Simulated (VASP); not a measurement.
Write the native input for VASP 6.6.1 that does the following.

```
Task                   : single point
Functional             : PBE
Potentials or basis    : VASP PAW PBE potentials, release 64 (Cd, Te)
Cutoff                 : 520 eV
k mesh                 : 3 × 5 × 5
Occupations            : fermi-dirac, width 0.08 eV
Spin                   : no spin polarisation
Dipole correction      : no
Further INCAR settings : ALGO = Normal; EDIFF = 1e-06; NBANDS = 26
```

The structure of CdTe lies in POSCAR:

```
CdTe
1.0
    0.0000000000      6.5642271124      6.5642271124
    3.2821135562      0.0000000000      3.2821135562
    3.2821135562      3.2821135562      0.0000000000
Cd Te
2 2
Direct
    0.0025563558     -0.0231995325      0.0135103491
    0.5192041564     -0.0017327249     -0.0068461982
    0.3615740984      0.7506777136      0.7804253132
    0.8692551160      0.7712874514      0.7137035206
```

The input as run:

INCAR

```
SYSTEM = CdTe
PREC = Accurate ; ENCUT = 520
EDIFF = 1E-6 ; ISMEAR = -1
SIGMA = 0.08 ; LREAL = .False.
LASPH = .True. ; NELM = 60
ALGO = Normal ; ISIF = 2
LWAVE = .False. ; LCHARG = .True.
GGA = PE ; LELF = .True.
LVHAR = .True. ; NBANDS = 26
```

KPOINTS

```
regular mesh
0
Gamma
  3 5 5
  0 0 0
```

Potentials or basis: VASP PAW PBE potentials, release 64 (Cd, Te).

Command:

```sh
$ cat potpaw_PBE.64/Cd/POTCAR potpaw_PBE.64/Te/POTCAR > POTCAR
$ mpirun -np 1 vasp_std > vasp.out
```

Results of the run:

* Pressure: 1.9 GPa
* Largest force: 1.334 eV/Å
* Band gap on the k mesh: 0.57 eV, direct

Caveat: spin-orbit coupling is left out, which moves the levels of the heavy elements; forces of over 1 eV/Å act on the atoms, so gaps and moduli don't describe the material at rest.

It took 2.3 min on 1 thread of Intel(R) Xeon(R) Platinum 8259CL CPU @ 2.50GHz (Skylake/Cascade Lake), with other jobs on the host, peak memory 0.35 GiB.
